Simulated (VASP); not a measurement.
# CdP2C (P3m1) in VASP: single point with r2SCAN

Aim: the single point of CdP2C with r2SCAN.

All numbers are computed with VASP 6.6.1; they aren't measurements. Logs are shortened: lines on timing, memory, paths and dates and some standing lists are left out, and cuts for length are marked.

### Step 1. The cell of the first run

Symmetry: P3m1, No. 156, trigonal system. Conventional cell: a = 2.878 Å, b = 2.878 Å, c = 8.924 Å, α = 90.00°, β = 90.00°, γ = 120.00°. Within 3.8 Å of Cd (site symmetry 3m) lie 6 Cd at 2.88 Å and 4 P at 2.96 to 3.66 Å. Within 2.5 Å of C (site symmetry 3m) lie 4 P at 1.86 Å. Within 2.5 Å of P (site symmetry 3m) lie 3 C at 1.86 Å. P (site symmetry 3m) has 1 C at 1.86 Å within 2.5 Å.

### Step 2. Single point, r2SCAN

Input file POSCAR:

```
CdP2C
1.0
    2.8780504675      0.0000000000      0.0000000000
   -1.4390252338      2.4924648183      0.0000000000
    0.0000000000      0.0000000000      8.9238033731
Cd C P
1 1 2
Direct
    0.3333333333      0.6666666667      0.0895394088
    0.6666666667      0.3333333333      0.5155916076
    0.3333333333      0.6666666667      0.4212765494
    0.6666666667      0.3333333333      0.7235924341
```

Input file INCAR.step1:

```
SYSTEM = CdP2C
  ALGO = Normal
  EDIFF = 1E-5
  ENCUT = 660
  GGA = PE
  GGA_COMPAT = .FALSE.
  ISMEAR = -1
  LASPH = .TRUE.
  LCHARG = .FALSE.
  LREAL = .FALSE.
  LWAVE = .TRUE.
  NBANDS = 21
  NELM = 120
  PREC = Accurate
  SIGMA = 0.02
```

Input file INCAR.step2:

```
SYSTEM = CdP2C
  ALGO = Normal
  EDIFF = 1E-6
  ENCUT = 660
  GGA_COMPAT = .FALSE.
  ISIF = 2
  ISMEAR = -1
  ISTART = 1
  LASPH = .TRUE.
  LCHARG = .TRUE.
  LELF = .TRUE.
  LMIXTAU = .TRUE.
  LREAL = .FALSE.
  LVHAR = .TRUE.
  LWAVE = .FALSE.
  METAGGA = R2SCAN
  NBANDS = 21
  NELM = 120
  PREC = Accurate
  SIGMA = 0.02
```

Input file KPOINTS:

```
k-points
0
G
  9 9 2
  0 0 0
```

Potentials or basis: VASP PAW PBE potentials, release 64 (Cd, C, P).

Launch:

```bash
> cat potpaw_PBE.64/Cd/POTCAR potpaw_PBE.64/C/POTCAR potpaw_PBE.64/P/POTCAR > POTCAR
> cp INCAR.step1 INCAR
> mpirun -np 1 vasp_std > vasp.out
> cp INCAR.step2 INCAR
> mpirun -np 1 vasp_std > vasp.out
```

OUTCAR:

```text
SYSTEM = CdP2C
   EDIFF = 1E-6
   ENCUT = 660
   ISIF = 2
   ISMEAR = -1
   ISTART = 1
   LASPH = .TRUE.
   LREAL = .FALSE.
   METAGGA = R2SCAN
   NELM = 120
   PREC = Accurate

 ion  position               nearest neighbor table
   1  0.333  0.667  0.090-   3 2.96
   2  0.667  0.333  0.516-   4 1.86   3 1.86   3 1.86   3 1.86
   3  0.333  0.667  0.421-   2 1.86   2 1.86   2 1.86   1 2.96
   4  0.667  0.333  0.724-   2 1.86

  LATTYP: Found a hexagonal cell.
 ALAT       =     2.8780504675
 C/A-ratio  =     3.1006417274

  Lattice vectors:

 A1 = (   2.8780504675,   0.0000000000,   0.0000000000)
 A2 = (  -1.4390252338,   2.4924648183,   0.0000000000)
 A3 = (   0.0000000000,   0.0000000000,   8.9238033731)

Analysis of symmetry for initial positions (statically):
=====================================================================
 Subroutine PRICEL returns:
 Original cell was already a primitive cell.

 Routine SETGRP: Setting up the symmetry group for a
 hexagonal supercell.

 Subroutine GETGRP returns: Found  6 space group operations
 (whereof  6 operations were pure point group operations)
 out of a pool of 24 trial point group operations.

The static configuration has the point symmetry C_3v.

Analysis of symmetry for dynamics (positions and initial velocities):
=====================================================================
 Subroutine PRICEL returns:
 Original cell was already a primitive cell.

 Routine SETGRP: Setting up the symmetry group for a
 hexagonal supercell.

 Subroutine GETGRP returns: Found  6 space group operations
 (whereof  6 operations were pure point group operations)
 out of a pool of 24 trial point group operations.

The dynamic configuration has the point symmetry C_3v.

 Subroutine INISYM returns: Found  6 space group operations
 (whereof  6 operations are pure point group operations),
 and found     1 'primitive' translations

----------------------------------------------------------------------------------------

                                     Primitive cell

  volume of cell :      64.0144

  direct lattice vectors                    reciprocal lattice vectors
     2.878050468  0.000000000  0.000000000     0.347457423  0.200604637  0.000000000
    -1.439025234  2.492464818  0.000000000     0.000000000  0.401209274  0.000000000
     0.000000000  0.000000000  8.923803373     0.000000000  0.000000000  0.112059842

  length of vectors
     2.878050468  2.878050468  8.923803373     0.401209274  0.401209274  0.112059842

  position of ions in fractional coordinates (direct lattice)
     0.333333333  0.666666667  0.089539409
     0.666666667  0.333333333  0.515591608
     0.333333333  0.666666667  0.421276549
     0.666666667  0.333333333  0.723592434

  ion indices of the primitive-cell ions
   primitive index   ion index
                 1           1
                 2           2
                 3           3
                 4           4

----------------------------------------------------------------------------------------

 KPOINTS: k-points

Automatic generation of k-mesh.
 Grid dimensions read from file:
 generate k-points for:    9    9    2

 Generating k-lattice:

  Cartesian coordinates                     Fractional coordinates (reciprocal lattice)
     0.038606380  0.022289404  0.000000000     0.111111111  0.000000000  0.000000000
     0.000000000  0.044578808  0.000000000     0.000000000  0.111111111  0.000000000
     0.000000000  0.000000000  0.056029921     0.000000000  0.000000000  0.500000000

  Length of vectors
     0.044578808  0.044578808  0.056029921

  Shift w.r.t. Gamma in fractional coordinates (k-lattice)
     0.000000000  0.000000000  0.000000000

 Subroutine IBZKPT returns following result:
 ===========================================

 Found     24 irreducible k-points:

 Following reciprocal coordinates:
            Coordinates               Weight
  0.000000  0.000000  0.000000      1.000000
  0.111111 -0.000000  0.000000      6.000000
  0.222222  0.000000  0.000000      6.000000
  0.333333 -0.000000  0.000000      6.000000
  0.444444  0.000000  0.000000      6.000000
  0.111111  0.111111  0.000000      6.000000
[... 16 lines left out ...]
  0.333333  0.222222  0.500000     12.000000
  0.333333  0.333333  0.500000      2.000000
   k-points           NKPTS =     24   k-points in BZ     NKDIM =     24   number of bands    NBANDS=     21
   number of dos      NEDOS =    301   number of ions     NIONS =      4
   total plane-waves  NPLWV =  46080
   dimension x,y,z NGX =    24 NGY =   24 NGZ =   80
   dimension x,y,z NGXF=    48 NGYF=   48 NGZF=  160
   ions per type =               1   1   2
   NGX,Y,Z   is equivalent  to a cutoff of  13.86, 13.86, 14.90 a.u.
   NGXF,Y,Z  is equivalent  to a cutoff of  27.73, 27.73, 29.81 a.u.
 SYSTEM =  CdP2C
   PREC   = accura    normal or accurate (medium, high low for compatibility)
   ISTART =      1    job   : 0-new  1-cont  2-samecut
   ICHARG =      0    charge: 1-file 2-atom 10-const
   ISPIN  =      1    spin polarized calculation?
   LNONCOLLINEAR =      F non collinear calculations
   LSORBIT =      F    spin-orbit coupling
   LASPH  =      T    aspherical Exc in radial PAW
   ENCUT  =  660.0 eV  48.51 Ry    6.96 a.u.   6.03  6.03 18.69*2*pi/ulx,y,z
   NELM   =    120;   NELMIN=  2; NELMDL=  0     # of ELM steps
   EDIFF  = 0.1E-05   stopping-criterion for ELM
   LREAL  =      F    real-space projection
   EDIFFG = 0.1E-04   stopping-criterion for IOM
   NSW    =      0    number of steps for IOM
   IBRION =     -1    ionic relax: 0-MD 1-quasi-New 2-CG
   NFREE  =      0    steps in history (QN), initial steepest desc. (CG)
   ISIF   =      2    stress and relaxation
   ISYM   =      2    0-nonsym 1-usesym 2-fastsym
   POTIM  = 0.5000    time-step for ionic-motion
   TEBEG  =    0.0;   TEEND  =   0.0 temperature during run
   PSTRESS=    0.0 pullay stress
   NELECT =      26.0000    total number of electrons
   NUPDOWN=      -1.0000    fix difference up-down
   EMIN   =  10.00;   EMAX   =-10.00  energy-range for DOS
   EFERMI =   0.00;   METHOD = LEGACY
   ISMEAR =    -1;   SIGMA  =   0.02  broadening in eV -4-tet -1-fermi 0-gaus
   EFERMI_NEDOS =   21; number of points for ismear=-14 and -15
   IALGO  =     38    algorithm
   IMIX   =      4    mixing-type and parameters
     AMIX     =   0.40;   BMIX     =  1.00
     AMIX_MAG =   1.60;   BMIX_MAG =  1.00
  volume/ion in A,a.u.               =      16.00       108.00
  Fermi-wavevector in a.u.,A,eV,Ry     =   1.212384  2.291073 19.998857  1.469875
  Thomas-Fermi vector in A             =   2.347870
   LORBIT       =      0    0 simple, 1 ext, 2 COOP (PROOUT), +10 PAW based schemes
   METAGGA = R2SCAN    functional components
   LHFCALC =     F    Hartree Fock is set to
   AEXX    =    0.0000 exact exchange contribution
   IVDW    =     0    specifies the selected vdW correction
   LEPSILON=     F    determine dielectric tensor
   LRPA    =     F    only Hartree local field effects (RPA)
 non-spin polarized calculation
  energy-cutoff  :      660.00
  volume of cell :       64.01
 maximum number of plane-waves:      2490
   NGX = 13   NGY = 13   NGZ = 37

 number of electron      25.9999997 magnetization

 Free energy of the ion-electron system (eV)
  ---------------------------------------------------
  ext. energy  EPLUGINS =         0.00000000
  ---------------------------------------------------
  free energy    TOTEN  =       -46.64488793 eV

  energy without entropy =      -46.64227766  energy(sigma->0) =      -46.64358280

 E-fermi :   6.1104     XC(G=0): -11.2660

 val. band max:        6.0858124497   @ k =   0.2222   0.0000   0.5000
 cond. band min:       6.1171900856   @ k =   0.0000   0.0000   0.5000
 fundamental gap:      0.0313776359
 Fermi energy:         6.1104108837

 k-point     1 :       0.0000    0.0000    0.0000
  band No.  band energies     occupation
      1     -13.7998      2.00000
      2      -8.3736      2.00000
      3      -4.1544      2.00000
      4      -3.5108      2.00000
      5      -3.3889      2.00000
      6      -3.3889      2.00000
[... 13 lines left out ...]
     20      17.5320      0.00000
     21      17.5513      0.00000

 k-point     2 :       0.1111   -0.0000    0.0000
  band No.  band energies     occupation
      1     -13.5427      2.00000
      2      -8.1174      2.00000
      3      -4.0035      2.00000
      4      -3.4594      2.00000
      5      -3.2506      2.00000
      6      -3.2433      2.00000
[... 13 lines left out ...]
     20      16.0561      0.00000
     21      17.0092      0.00000

 k-point     3 :       0.2222    0.0000    0.0000
  band No.  band energies     occupation
      1     -12.7829      2.00000
      2      -7.3766      2.00000
      3      -3.8974      2.00000
      4      -3.4088      2.00000
      5      -3.0759      2.00000
      6      -2.8864      2.00000
[... 13 lines left out ...]
     20      15.2632      0.00000
     21      15.4891      0.00000

 k-point     4 :       0.3333   -0.0000    0.0000
  band No.  band energies     occupation
      1     -11.5731      2.00000
      2      -6.3208      2.00000
      3      -4.1051      2.00000
      4      -4.0919      2.00000
      5      -3.3820      2.00000
      6      -3.0061      2.00000
[... 13 lines left out ...]
     20      12.7327      0.00000
     21      14.6023      0.00000

 k-point     5 :       0.4444    0.0000    0.0000
  band No.  band energies     occupation
      1     -10.1745      2.00000
      2      -6.6612      2.00000
      3      -4.7250      2.00000
      4      -4.2644      2.00000
      5      -3.5613      2.00000
      6      -2.8048      2.00000
[... 13 lines left out ...]
     20      12.4135      0.00000
     21      14.8161      0.00000
[... 382 lines left out ...]
     20      12.9645      0.00000
     21      13.7176      0.00000

 k-point    22 :       0.2222    0.2222    0.5000
  band No.  band energies     occupation
      1     -10.8784      2.00000
      2      -5.8553      2.00000
      3      -4.1752      2.00000
      4      -3.6692      2.00000
      5      -3.4217      2.00000
      6      -3.2549      2.00000
[... 13 lines left out ...]
     20      13.2427      0.00000
     21      13.6524      0.00000

 k-point    23 :       0.3333    0.2222    0.5000
  band No.  band energies     occupation
      1      -9.5625      2.00000
      2      -6.3757      2.00000
      3      -4.1981      2.00000
      4      -3.6807      2.00000
      5      -3.4656      2.00000
      6      -3.0692      2.00000
[... 13 lines left out ...]
     20      12.7356      0.00000
     21      14.0868      0.00000

 k-point    24 :       0.3333    0.3333    0.5000
  band No.  band energies     occupation
      1      -8.8998      2.00000
      2      -6.6368      2.00000
      3      -3.8005      2.00000
      4      -3.6164      2.00000
      5      -3.2971      2.00000
      6      -3.2476      2.00000
[... 13 lines left out ...]
     20      14.0550      0.00000
     21      14.4065      0.00000

------------------------ aborting loop because EDIFF is reached ----------------------------------------

  FORCE on cell =-STRESS in cart. coord.  units (eV):
  Direction    XX          YY          ZZ          XY          YZ          ZX
  --------------------------------------------------------------------------------------
  -------------------------------------------------------------------------------------
  Total       -0.0047247     -0.0047247     -0.0477981      0.0000000      0.0000000     -0.0000000
  in kB       -0.1182524     -0.1182524     -1.1963100      0.0000000      0.0000000     -0.0000000
  external PRESSURE =      -0.4776049 kB  Pullay stress =       0.0000000 kB

 VOLUME and BASIS-vectors are now :
 -----------------------------------------------------------------------------
  energy-cutoff  :      660.00
  volume of cell :       64.01
      direct lattice vectors                 reciprocal lattice vectors
     2.878050468  0.000000000  0.000000000     0.347457423  0.200604637  0.000000000
    -1.439025234  2.492464818  0.000000000     0.000000000  0.401209274  0.000000000
     0.000000000  0.000000000  8.923803373     0.000000000  0.000000000  0.112059842

 POSITION                                       TOTAL-FORCE (eV/Angst)
 -----------------------------------------------------------------------------------
     -0.00000      1.66164      0.79903        -0.000000     -0.000000      0.034523
      1.43903      0.83082      4.60104         0.000000     -0.000000      0.004635
     -0.00000      1.66164      3.75939        -0.000000      0.000000      0.036893
      1.43903      0.83082      6.45720         0.000000     -0.000000     -0.076052
 -----------------------------------------------------------------------------------
    total drift:                               -0.000000     -0.000000     -0.000790

  FREE ENERGIE OF THE ION-ELECTRON SYSTEM (eV)
  ---------------------------------------------------
  free  energy   TOTEN  =       -46.6448879294 eV

  energy  without entropy=      -46.6422776649  energy(sigma->0) =      -46.64358280
```

Run time: 2.3 min. Hardware: 1 thread of Intel Xeon (Emerald Rapids), shared host; peak memory 0.24 GiB.

What came out:

| Item | Value |
| --- | --- |
| Free energy | -46.6449 eV |
| Pressure | 0.0 GPa |
| Largest force | 0.076 eV/Å |
| Band gap on the k mesh | zero (bands 13 and 14 overlap by 3.08 eV) |

Forces on the atoms (eV/Å):
```
Cd   0.000  0.000  0.035
C    0.000  0.000  0.005
P    0.000  0.000  0.037
P    0.000  0.000 -0.076
```

Levels at points of the mesh, in eV from the Fermi level:
```tsv
k point	band 11	band 12	band 13	band 14	band 15	band 16
(0.00, 0.00, 0.00)	-3.36	-3.36	2.21	3.80	3.81	3.81
(0.00, 0.00, 0.50)	-3.36	-2.82	0.01	3.81	3.81	4.17
```

Caveat: the PAW data sets were made with another functional, which shifts forces and pressure a little.

The gap in the log of VASP goes by the Fermi energy; the results here count the filled bands.